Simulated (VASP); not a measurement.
Here is a VASP 6.6.1 calculation.

File INCAR:

```
SYSTEM = ZrV4Ge4
PREC = Accurate ; ENCUT = 520
EDIFF = 1E-7 ; ISMEAR = -1
SIGMA = 0.0357 ; LREAL = .False.
LASPH = .True. ; NELM = 150
ALGO = Normal ; ISIF = 2
LWAVE = .False. ; LCHARG = .True.
ISPIN = 2 ; MAGMOM = 0 0 0 0 0 2 2 2 2
LORBIT = 11 ; LMAXMIX = 4
LDAU = .True. ; LDAUTYPE = 2
LDAUL = -1 -1 2 ; LDAUU = 0 0 1.09
LDAUJ = 0 0 0 ; LDAUPRINT = 1
GGA = PE ; LELF = .True.
LVHAR = .True. ; ISYM = 0
NBANDS = 74
```

The input KPOINTS:

```
Automatic mesh
0
Gamma
  4 4 3
  0.5 0.5 0
```

Contents of POSCAR:

```
ZrV4Ge4
1.0
   -0.0041440000      5.1422490000     -0.0329490000
    4.6169200000     -2.5748160000     -0.0051240000
    1.8322970000      0.0421130000     -6.6982380000
Zr Ge V
1 4 4
Direct
    0.8536890000      0.0178580000      0.7592930000
    0.2541810000      0.2667550000      0.5025100000
    0.9866900000      0.7250520000      0.0011500000
    0.7325720000      0.7137440000      0.4936930000
    0.0155520000      0.2779130000      0.0081770000
    0.4796550000      0.7096290000      0.1443270000
    0.7880890000      0.3071600000      0.3477330000
    0.5088390000      0.2742130000      0.8663160000
    0.2256080000      0.7107490000      0.6564010000
```

Potentials or basis: VASP PAW PBE potentials, release 64 (Zr_sv, Ge_d, V_sv).

Run with:

```console
$ cat potpaw_PBE.64/Zr_sv/POTCAR potpaw_PBE.64/Ge_d/POTCAR potpaw_PBE.64/V_sv/POTCAR > POTCAR
$ mpirun -np 1 vasp_std > vasp.out
```

Task: What does it give for the net moment?

Result: 1.77 μB per cell.

Task: Estimate the pressure.

Result: 4.0 GPa.

Task: What does it give for the largest force?

Result: 5.782 eV/Å.

Stress tensor (GPa, compression positive):
```
 5.61  0.76 -0.77
 0.76 -1.32  1.80
-0.77  1.80  7.58
```

Caveat: the U is typed as a test and isn't derived for this compound. The state reached can hang on the start; a lower one may exist.

Run time: the PBE+U single point behind this (9 atoms in its input) needed 17 min on one MPI rank of Intel Xeon 6975P-C (Granite Rapids). The host was shared with other jobs.
